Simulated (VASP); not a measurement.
Input of a VASP 6.6.1 run:

Contents of INCAR:

```
  PREC = Accurate
  ENCUT = 600
  EDIFF = 1E-6
  ISMEAR = 0
  SIGMA = 0.1
  LREAL = False
  LASPH = True
  NELM = 200
  ALGO = Normal
  ISIF = 2
  LWAVE = False
  LCHARG = True
  ISPIN = 2
  MAGMOM = 3 -2 0 0
  LORBIT = 11
  LMAXMIX = 4
  LDAU = True
  LDAUTYPE = 2
  LDAUL = 2 -1 -1
  LDAUU = 3.3 0 0
  LDAUJ = 0 0 0
  LDAUPRINT = 1
  GGA = PE
  LELF = True
  LVHAR = True
  NBANDS = 28
  GGA_COMPAT = False
```

File KPOINTS:

```
Automatic mesh
0
Gamma
  9 9 9
```

POSCAR

```
CoPdO2
1.0
    1.4316899070      0.8265865530      5.9577715760
   -1.4316899070      0.8265865530      5.9577715760
    0.0000000000     -1.6531731070      5.9577715760
Co Pd O
1 1 2
Direct
    0.5000000000      0.5000000000      0.5000000000
    0.0000000000      0.0000000000      0.0000000000
    0.8875240000      0.8875240000      0.8875240000
    0.1124760000      0.1124760000      0.1124760000
```

Potentials or basis: VASP PAW PBE potentials, release 64 (Co, Pd, O).

Command:

```sh
$ cat potpaw_PBE.64/Co/POTCAR potpaw_PBE.64/Pd/POTCAR potpaw_PBE.64/O/POTCAR > POTCAR
$ mpirun -np 1 vasp_std > vasp.out
```

(1) Estimate the site moments.

(2) Predict the pressure.

(3) What does it give for the net moment?

(4) Estimate the largest force.

## Answers

(1) Co +2.20; Pd -0.11; O +0.04 μB.

(2) 12.6 GPa.

(3) 2.18 μB per cell.

(4) 1.432 eV/Å.

Caveat: the cell stands under pressure; a cell with one magnetic atom can't hold antiferromagnetic order, which such compounds often take; forces of over 1 eV/Å act on the atoms, so gaps and moduli don't describe the material at rest.

Timing: the PBE+U single point behind this (4 atoms in its input) took 38 min (wall time) on one MPI rank of virtual AMD Turin. The host was shared with other jobs.
